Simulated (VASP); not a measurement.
# Bi2Te3 (P-3m1) in VASP: a series of runs

Bi2Te3 is run at these levels: PBEsol; tasks: single point.

Everything below comes from runs of VASP 6.6.1. Logs are shortened: lines on timing, memory, paths and dates and some standing lists are left out, and cuts for length are marked.

## Step 1: The cell of the first run

It takes space group P-3m1 (No. 164, trigonal). Conventional cell: a = 4.381 Å, b = 4.381 Å, c = 32.323 Å, α = 90.00°, β = 90.00°, γ = 120.00°. Bi (site symmetry 3m) has 6 Te at 3.06 to 3.23 Å within 4.0 Å. Bi (site symmetry 3m) has 6 Te at 3.06 to 3.23 Å within 4.0 Å. Within 4.0 Å of Bi (site symmetry 3m) lie 6 Te at 3.06 to 3.23 Å. Te (site symmetry 3m) has 6 Bi at 3.23 Å and 12 Te at 4.38 to 4.51 Å within 4.6 Å. Te (site symmetry -3m) has 6 Bi at 3.23 Å and 12 Te at 4.38 to 4.51 Å within 4.6 Å. Te (site symmetry 3m) has 3 Bi at 3.06 Å and 3 Te at 3.65 Å within 4.0 Å. Within 4.0 Å of Te (site symmetry 3m) lie 3 Bi at 3.06 Å. Within 4.0 Å of Te (site symmetry 3m) lie 3 Bi at 3.06 Å and 3 Te at 3.65 Å.

## Step 2: Single point, PBEsol (the distance across one plane changed)

Input file INCAR:

```
PREC = Accurate ; ENCUT = 500
EDIFF = 1E-6 ; ISMEAR = 0
SIGMA = 0.03 ; LREAL = F
LASPH = T ; NELM = 120
ALGO = Normal ; ISIF = 2
LWAVE = F ; LCHARG = F
GGA = PS ; NBANDS = 85
GGA_COMPAT = F
```

Input file KPOINTS:

```
Automatic mesh
0
Gamma
  9 9 2
```

Input file POSCAR:

```
Bi2Te3
1.0
   -4.3808388124      0.0000000000      0.0000000000
   -2.1904194062     -3.7939177014      0.0000000000
    0.0000000000      0.0000000000     32.3232969145
Bi Te
6 9
Direct
    0.6666666667      0.6666666667      0.5314557461
    1.0000000000      0.0000000000      0.2187473715
    0.3333333333      0.3333333333      0.8441641206
    0.6666666667      0.6666666667      0.7194090229
    1.0000000000      0.0000000000      0.4067006484
    0.3333333333      0.3333333333      0.0939922738
    0.6666666667      0.6666666667      0.1563698227
    0.0000000000      1.0000000000      0.7817865718
    0.3333333333      0.3333333333      0.4690781972
    0.6666666667      0.6666666667      0.3533820574
    1.0000000000      0.0000000000      0.0406736829
    0.3333333333      0.3333333333      0.6660904320
    0.6666666667      0.6666666667      0.8974827116
    1.0000000000      0.0000000000      0.5847743371
    0.3333333333      0.3333333333      0.2720659625
```

Potentials or basis: VASP PAW PBE potentials, release 64 (Bi_d, Te).

The run is started by

```bash
$ cat potpaw_PBE.64/Bi_d/POTCAR potpaw_PBE.64/Te/POTCAR > POTCAR
$ mpirun -np 1 vasp_std > vasp.out
```

OUTCAR:

```text
PREC = Accurate
   ENCUT = 500
   EDIFF = 1E-6
   ISMEAR = 0
   LREAL = F
   LASPH = T
   NELM = 120
   ISIF = 2
   GGA = PS

 ion  position               nearest neighbor table
   1  0.667  0.667  0.531-  14 3.06  14 3.06  14 3.06   9 3.23   9 3.23   9 3.23
   2  0.000  0.000  0.219-  15 3.06  15 3.06  15 3.06   7 3.23   7 3.23   7 3.23
   3  0.333  0.333  0.844-  13 3.06  13 3.06  13 3.06   8 3.23   8 3.23   8 3.23
   4  0.667  0.667  0.719-  12 3.06  12 3.06  12 3.06   8 3.23   8 3.23   8 3.23
   5  0.000  0.000  0.407-  10 3.06  10 3.06  10 3.06   9 3.23   9 3.23   9 3.23
   6  0.333  0.333  0.094-  11 3.06  11 3.06  11 3.06   7 3.23   7 3.23   7 3.23
   7  0.667  0.667  0.156-   2 3.23   2 3.23   2 3.23   6 3.23   6 3.23   6 3.23
   8  0.000  0.000  0.782-   3 3.23   3 3.23   3 3.23   4 3.23   4 3.23   4 3.23
   9  0.333  0.333  0.469-   5 3.23   5 3.23   5 3.23   1 3.23   1 3.23   1 3.23
  10  0.667  0.667  0.353-   5 3.06   5 3.06   5 3.06  15 3.65  15 3.65  15 3.65
  11  0.000  0.000  0.041-   6 3.06   6 3.06   6 3.06
  12  0.333  0.333  0.666-   4 3.06   4 3.06   4 3.06  14 3.65  14 3.65  14 3.65
  13  0.667  0.667  0.897-   3 3.06   3 3.06   3 3.06
  14  0.000  0.000  0.585-   1 3.06   1 3.06   1 3.06  12 3.65  12 3.65  12 3.65
  15  0.333  0.333  0.272-   2 3.06   2 3.06   2 3.06  10 3.65  10 3.65  10 3.65

  LATTYP: Found a hexagonal cell.
 ALAT       =     4.3808388124
 C/A-ratio  =     7.3783351314

  Lattice vectors:

 A1 = (   2.1904194062,   3.7939177014,   0.0000000000)
 A2 = (  -4.3808388124,   0.0000000000,   0.0000000000)
 A3 = (   0.0000000000,   0.0000000000,  32.3232969145)

Analysis of symmetry for initial positions (statically):
=====================================================================
 Subroutine PRICEL returns:
 Original cell was already a primitive cell.

 Routine SETGRP: Setting up the symmetry group for a
 hexagonal supercell.

 Subroutine GETGRP returns: Found 12 space group operations
 (whereof  6 operations were pure point group operations)
 out of a pool of 24 trial point group operations.

The static configuration has the point symmetry C_3v.
 The point group associated with its full space group is D_3d.

Analysis of symmetry for dynamics (positions and initial velocities):
=====================================================================
 Subroutine PRICEL returns:
 Original cell was already a primitive cell.

 Routine SETGRP: Setting up the symmetry group for a
 hexagonal supercell.

 Subroutine GETGRP returns: Found 12 space group operations
[... 146 lines left out ...]
   IALGO  =     38    algorithm
   IMIX   =      4    mixing-type and parameters
     AMIX     =   0.40;   BMIX     =  1.00
     AMIX_MAG =   1.60;   BMIX_MAG =  1.00
  volume/ion in A,a.u.               =      35.82       241.69
  Fermi-wavevector in a.u.,A,eV,Ry     =   1.055542  1.994685 15.159179  1.114168
  Thomas-Fermi vector in A             =   2.190744
   LORBIT       =      0    0 simple, 1 ext, 2 COOP (PROOUT), +10 PAW based schemes
   GGA     = PS    functional components
   LHFCALC =     F    Hartree Fock is set to
   AEXX    =    0.0000 exact exchange contribution
   IVDW    =     0    specifies the selected vdW correction
   LEPSILON=     F    determine dielectric tensor
   LRPA    =     F    only Hartree local field effects (RPA)
 non-spin polarized calculation
 Gauss-broadening in eV      SIGMA  =   0.03
  energy-cutoff  :      500.00
  volume of cell :      537.23
 maximum number of plane-waves:     13704
   NGX = 15   NGY = 15   NGZ =117

 number of electron     144.0000006 magnetization

 Free energy of the ion-electron system (eV)
  ---------------------------------------------------
  ext. energy  EPLUGINS =         0.00000000
  ---------------------------------------------------
  free energy    TOTEN  =       -60.72508269 eV

  energy without entropy =      -60.72508269  energy(sigma->0) =      -60.72508269

 E-fermi :   5.4852     XC(G=0):  -9.1175

 val. band max:        5.3158331500   @ k =   0.0000   0.0000   0.0000
 cond. band min:       5.6936349820   @ k =   0.0000   0.0000   0.0000
 fundamental gap:      0.3778018320
 Fermi energy:         5.4852431303

 k-point     1 :       0.0000    0.0000    0.0000
  band No.  band energies     occupation
      1     -17.6629      2.00000
      2     -17.6629      2.00000
      3     -17.6629      2.00000
      4     -17.6629      2.00000
      5     -17.6611      2.00000
      6     -17.6611      2.00000
[... 2077 lines left out ...]
     83       8.8179      0.00000
     84       8.9085      0.00000
 [bands above 84 left out]

------------------------ aborting loop because EDIFF is reached ----------------------------------------

  FORCE on cell =-STRESS in cart. coord.  units (eV):
  Direction    XX          YY          ZZ          XY          YZ          ZX
  --------------------------------------------------------------------------------------
  -------------------------------------------------------------------------------------
  Total       -0.7695078     -0.7695078     -0.5940029      0.0000000      0.0000000      0.0000000
  in kB       -2.2948947     -2.2948947     -1.7714883      0.0000000      0.0000000      0.0000000
  external PRESSURE =      -2.1204259 kB  Pullay stress =       0.0000000 kB

 VOLUME and BASIS-vectors are now :
 -----------------------------------------------------------------------------
  energy-cutoff  :      500.00
  volume of cell :      537.23
      direct lattice vectors                 reciprocal lattice vectors
    -4.380838812  0.000000000  0.000000000    -0.228266787  0.131789891  0.000000000
    -2.190419406 -3.793917701  0.000000000     0.000000000 -0.263579782  0.000000000
     0.000000000  0.000000000 32.323296914     0.000000000  0.000000000  0.030937438

 POSITION                                       TOTAL-FORCE (eV/Angst)
 -----------------------------------------------------------------------------------
     -4.38084     -2.52928     17.17840        -0.000000     -0.000000     -0.002834
      0.00000      0.00000      7.07064        -0.000000     -0.000000     -0.020499
     -2.19042     -1.26464     27.28617        -0.000000      0.000000      0.132806
     -4.38084     -2.52928     23.25367         0.000000      0.000000      0.020499
      0.00000      0.00000     13.14591         0.000000      0.000000      0.002834
     -2.19042     -1.26464      3.03814         0.000000      0.000000     -0.132806
     -4.38084     -2.52928      5.05439        -0.000000     -0.000000      0.003066
      0.00000      0.00000     25.26992         0.000000     -0.000000     -0.003066
     -2.19042     -1.26464     15.16215        -0.000000      0.000000     -0.000000
     -4.38084     -2.52928     11.42247        -0.000000     -0.000000     -0.013883
      0.00000      0.00000      1.31471         0.000000      0.000000      0.102994
     -2.19042     -1.26464     21.53024         0.000000      0.000000     -0.023933
     -4.38084     -2.52928     29.00960        -0.000000     -0.000000     -0.102994
      0.00000      0.00000     18.90183         0.000000      0.000000      0.013883
     -2.19042     -1.26464      8.79407        -0.000000      0.000000      0.023933
 -----------------------------------------------------------------------------------
    total drift:                                0.000000      0.000000      0.000318

  FREE ENERGIE OF THE ION-ELECTRON SYSTEM (eV)
  ---------------------------------------------------
  free  energy   TOTEN  =       -60.7250826919 eV

  energy  without entropy=      -60.7250826919  energy(sigma->0) =      -60.72508269
```

OSZICAR:

```text
N       E                     dE             d eps       ncg     rms          rms(c)
DAV:   1     0.142964219472E+04    0.14296E+04   -0.63043E+04  4088   0.159E+03
DAV:   2     0.125827563109E+03   -0.13038E+04   -0.12643E+04  4378   0.415E+02
DAV:   3    -0.505222924062E+02   -0.17635E+03   -0.17048E+03  4922   0.174E+02
DAV:   4    -0.609416300206E+02   -0.10419E+02   -0.10270E+02  4694   0.418E+01
DAV:   5    -0.615736598139E+02   -0.63203E+00   -0.62993E+00  5848   0.989E+00    0.130E+01
DAV:   6    -0.607295716367E+02    0.84409E+00   -0.17720E+00  5055   0.526E+00    0.981E+00
DAV:   7    -0.608750409996E+02   -0.14547E+00   -0.97465E-01  4952   0.471E+00    0.264E+00
DAV:   8    -0.609711173800E+02   -0.96076E-01   -0.41119E-01  4872   0.610E+00    0.191E+00
DAV:   9    -0.607270848846E+02    0.24403E+00   -0.15169E-01  5130   0.402E+00    0.115E+00
DAV:  10    -0.607215518904E+02    0.55330E-02   -0.13157E-01  4707   0.136E+00    0.928E-01
DAV:  11    -0.607254965832E+02   -0.39447E-02   -0.39688E-02  4897   0.656E-01    0.783E-01
DAV:  12    -0.607256482048E+02   -0.15162E-03   -0.91088E-03  4644   0.349E-01    0.491E-01
DAV:  13    -0.607250192085E+02    0.62900E-03   -0.40269E-03  5360   0.311E-01    0.282E-01
DAV:  14    -0.607254942554E+02   -0.47505E-03   -0.49307E-03  4578   0.345E-01    0.299E-01
DAV:  15    -0.607251073109E+02    0.38694E-03   -0.53757E-04  5299   0.137E-01    0.165E-01
DAV:  16    -0.607250731134E+02    0.34197E-04   -0.90917E-04  4509   0.916E-02    0.328E-02
DAV:  17    -0.607250833080E+02   -0.10195E-04   -0.11126E-04  4723   0.401E-02    0.295E-02
DAV:  18    -0.607250826919E+02    0.61609E-06   -0.83385E-06  5006   0.145E-02
   1 F= -.60725083E+02 E0= -.60725083E+02  d E =-.148786E-17
```

It took 35 min on 1 thread of Oxide Virtual Turin-like, shared host; peak memory 0.96 GiB.

Results:

```
Free energy            : -60.7251 eV
Pressure               : -0.2 GPa
Largest force          : 0.133 eV/Å
Band gap on the k mesh : 0.38 eV
```

Forces in eV/Å, atoms in the order of the input:
```
Bi   0.000  0.000 -0.003
Bi   0.000  0.000 -0.020
Bi   0.000  0.000  0.133
Bi   0.000  0.000  0.020
Bi   0.000  0.000  0.003
Bi   0.000  0.000 -0.133
Te   0.000  0.000  0.003
Te   0.000  0.000 -0.003
Te   0.000  0.000  0.000
Te   0.000  0.000 -0.014
Te   0.000  0.000  0.103
Te   0.000  0.000 -0.024
Te   0.000  0.000 -0.103
Te   0.000  0.000  0.014
Te   0.000  0.000  0.024
```

Caveat: the cell differs from its parent crystal (the distance across one plane changed); the PAW data sets were made with another functional, which shifts forces and pressure a little; spin-orbit coupling is left out, which moves the levels of the heavy elements; this functional lacks dispersion, which binds layers or chains, so the pressure and a relaxed spacing across them are unreliable.

[end of part 1 of 2]
